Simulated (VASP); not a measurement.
A run of VASP 6.6.1 is set up as follows.

The input POSCAR:

```
GaAs
1.0
    0.0000000000      2.8295488856      2.8295488856
    2.8295488856      0.0000000000      2.8295488856
    2.8295488856      2.8295488856      0.0000000000
Ga As
1 1
Direct
    0.0000000000      0.0000000000      0.0000000000
    0.7500000000      0.7500000000      0.7500000000
```

INCAR.step1

```
ALGO = Normal
EDIFF = 1E-5
ENCUT = 550
GGA = PE
GGA_COMPAT = F
ISMEAR = 0
LASPH = T
LCHARG = F
LREAL = F
LWAVE = T
NBANDS = 16
NELM = 120
PREC = Accurate
SIGMA = 0.01
```

File INCAR.step2:

```
ALGO = Normal
EDIFF = 1E-6
ENCUT = 550
GGA_COMPAT = F
ISIF = 2
ISMEAR = 0
ISTART = 1
LASPH = T
LCHARG = T
LELF = T
LMIXTAU = T
LREAL = F
LVHAR = T
LWAVE = F
METAGGA = R2SCAN
NBANDS = 16
NELM = 120
PREC = Accurate
SIGMA = 0.01
```

Contents of KPOINTS:

```
k-points
0
Gamma
  12 12 12
```

Potentials or basis: VASP PAW PBE potentials, release 64 (Ga_d, As).

Command:

```console
$ cat potpaw_PBE.64/Ga_d/POTCAR potpaw_PBE.64/As/POTCAR > POTCAR
$ cp INCAR.step1 INCAR
$ mpirun -np 1 vasp_std > vasp.out
$ cp INCAR.step2 INCAR
$ mpirun -np 1 vasp_std > vasp.out
```

Task: What does it give for the pressure?

Result: 0.4 GPa.

Task: Estimate the band gap on the k mesh.

Result: 0.97 eV.

Caveat: the PAW data sets were made with another functional, which shifts forces and pressure a little. A k mesh can miss the band edges.

Cost: the r2SCAN single point behind this (2 atoms in its input) took 2.7 min of wall time on one MPI rank of Intel Xeon 8481C. The host was shared, so the time is rough.
